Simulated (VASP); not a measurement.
Here is a VASP 6.6.1 calculation.

Contents of INCAR:

```
  PREC = Accurate
  ENCUT = 500
  EDIFF = 1E-6
  ISMEAR = 0
  SIGMA = 0.2
  LREAL = F
  LASPH = T
  NELM = 120
  ALGO = Normal
  ISIF = 2
  LWAVE = F
  LCHARG = F
  GGA = PE
  NBANDS = 35
  GGA_COMPAT = F
```

KPOINTS

```
Automatic mesh
0
Gamma
  5 5 2
```

The input POSCAR:

```
AlGa3Sb2
1.0
    4.2872559084      0.0000000030      0.0000000000
   -2.1436279568      3.7128725277      0.0000000000
    0.0000000000      0.0000000000     10.8139884517
Al Ga Sb
1 3 2
Direct
    0.3333333333      0.6666666667      0.6693631114
    0.0000000000      0.0000000000      0.2480597717
    0.6666666667      0.3333333333      0.5882761426
    0.3333333333      0.6666666667      0.9050561873
    0.0000000000      0.0000000000      0.9992043144
    0.6666666667      0.3333333333      0.3400415027
```

Potentials or basis: VASP PAW PBE potentials, release 64 (Al, Ga_d, Sb).

The run is started by

```sh
$ cat potpaw_PBE.64/Al/POTCAR potpaw_PBE.64/Ga_d/POTCAR potpaw_PBE.64/Sb/POTCAR > POTCAR
$ mpirun -np 1 vasp_std > vasp.out
```

(1) Predict the band gap on the k mesh.

(2) Predict the pressure.

(3) Predict the largest force.

Results:

(1) zero (bands 26 and 27 overlap by 1.80 eV).

(2) 0.1 GPa.

(3) 0.036 eV/Å.

Caveat: spin-orbit coupling is left out, which moves the levels of the heavy elements.

Time and hardware: the PBE single point behind this (6 atoms in its input) needed 74 s of wall time on one MPI rank of Intel Xeon 8481C. The host was shared, so the time is rough.
